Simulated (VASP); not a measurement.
Wanted: the native input for a VASP 6.6.1 run.

| Property | Result |
| --- | --- |
| Task | single point |
| Functional | PBEsol |
| Potentials or basis | VASP PAW PBE potentials, release 64 (O, H, S) |
| Cutoff | 520 eV |
| k mesh | 1 × 1 × 1 |
| Occupations | fermi-dirac, width 0.05 eV |
| Spin | no spin polarisation |
| Dipole correction | no |
| Further INCAR settings | ALGO = Normal; EDIFF = 1e-06; NBANDS = 60 |

The structure of H16SO10 lies in POSCAR:

```
H16SO10
1.0
    7.0162890000      0.0000000000      0.0000000000
    0.0000000000      7.0162890000      0.0000000000
    0.0000000000      0.0000000000      7.0162890000
O H S
10 16 1
Direct
    0.4088486093      0.6249457512     -0.0280062580
    0.8679089473      0.9590539956      0.0916866452
    0.2919349531      0.8565069084      0.2210000187
    0.2561895612      1.0253711043      0.6893102607
    0.6600070208      0.2858776199      1.0202116817
    0.0464775610      0.4531597829      0.9135313554
    0.9225817238      0.7674854898      0.7423439941
    0.5305368693      0.4831899028      0.5113101812
    0.3549454705      0.2861626709      0.2071037838
    0.0974589274      0.2128048032      0.4186258576
    0.4929386461      0.5327745194      0.0467911171
    0.2921059837      0.5686054266     -0.0141527808
    0.8652152156      0.8177684813      0.0985278685
    0.7662740232      1.0323120955      0.1603269193
    0.3290485896      0.8413849544      0.3651645478
    0.3557721183      0.7648060107      0.1200349644
    0.3665755501      0.9428631004      0.6856188506
    0.1654150791      0.9490629591      0.6113060622
    0.5943882870      0.1831167445      0.9584553886
    0.7840184462      0.3018262218      0.9640851453
    0.1149468045      0.3959358002      0.8053117538
    0.0198823053      0.5744632241      0.8661558838
    0.8743510993      0.8757621016      0.8025610120
    0.8308523209      0.6791196885      0.6849774860
    0.4706619126      0.5759169840      0.6107359603
    0.4351873191      0.4168442891      0.4285028738
    0.1664412626      0.1923381434      0.2185770854
```

The input as run:

INCAR

```
SYSTEM = H16SO10
PREC     = Accurate       ! precision mode
ENCUT    = 520            ! plane-wave cutoff, eV
EDIFF    = 1E-6           ! SCF threshold, eV
ISMEAR   = -1             ! smearing method
SIGMA    = 0.05           ! smearing width, eV
LREAL    = .FALSE.        ! projectors in reciprocal space
LASPH    = .TRUE.         ! aspherical terms in the spheres
NELM     = 120            ! most SCF steps
ALGO     = Normal         ! electronic algorithm
ISIF     = 2              ! what is computed and relaxed
LWAVE    = .FALSE.        ! write WAVECAR
LCHARG   = .FALSE.        ! write CHGCAR
GGA      = PS             ! functional
NBANDS   = 60             ! bands
GGA_COMPAT= .FALSE.
```

KPOINTS

```
regular mesh
0
G
  1 1 1
  0 0 0
```

Potentials or basis: VASP PAW PBE potentials, release 64 (O, H, S).

The run is started by

```sh
$ cat potpaw_PBE.64/O/POTCAR potpaw_PBE.64/H/POTCAR potpaw_PBE.64/S/POTCAR > POTCAR
$ mpirun -np 1 vasp_gam > vasp.out
```

It gave:

```json
{"Pressure": "-0.5 GPa", "Largest force": "4.672 eV/Å"}
```

Caveat: the k points lie up to 0.90 Å⁻¹ apart, too coarse for converged energies, forces and pressures; the PAW data sets were made with another functional, which shifts forces and pressure a little.

It took 44 s on 1 thread of Intel Xeon 8481C, with other jobs on the host, peak memory 0.39 GiB.
